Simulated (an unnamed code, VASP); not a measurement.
**Ir4Pt3: VASP beside the unnamed code**

```
Ir Pt
1.0
     0.00000    4.41018    4.41018
     4.41018    0.00000    4.41018
     4.41018    4.41018    0.00000
Ir Pt
4 3
Direct
  0.09796 0.09796 0.09796
  0.09796 0.09796 0.70611
  0.09796 0.70611 0.09796
  0.70611 0.09796 0.09796
  0.50000 0.50000 0.50000
  0.75000 0.75000 0.75000
  0.25000 0.25000 0.25000
```

Alike in both runs: functional PBE; k mesh 4 × 4 × 4; occupations gaussian, width 0.2 eV; no spin polarisation.

The unnamed code relaxed the structure, and its values are those at the end. VASP's run is a single point on that final structure, the one shown.

|  | VASP | unnamed code |
| --- | --- | --- |
| version | VASP 6.6.1 | unnamed code |
| potentials or method | VASP PAW PBE potentials, release 64 (Ir_sv_GW, Pt_sv_GW) | scalar-relativistic, plane waves, PAW |
| plane-wave cutoff (eV) | 570 | 420 |
| valence electrons in the cell | 122 | 122 |

```csv
,VASP,unnamed code,unnamed code less VASP
gap on the k mesh at the Fermi level (eV),none,none,-
pressure (GPa),-0.7,0.2,+0.90
```

A gap of «none» marks a metal or a gap that the smearing closes. The functional is the same, so the differences come from potentials, cutoffs and numerics.

Spin-orbit coupling is off throughout.

Cost of the runs:

- unnamed code: 62 s of wall time on 1 thread of an Arm Neoverse V2, started by `dft run input.yaml --threads 1 --pin off --max-ram 2560MiB --backend cpu --events-out ev --progress --plain --runs-dir out`.

Each time is that of a single run on a shared host, so it is rough. The unnamed code's time covers its whole relaxation, of 8 steps. The unnamed code was a development build.
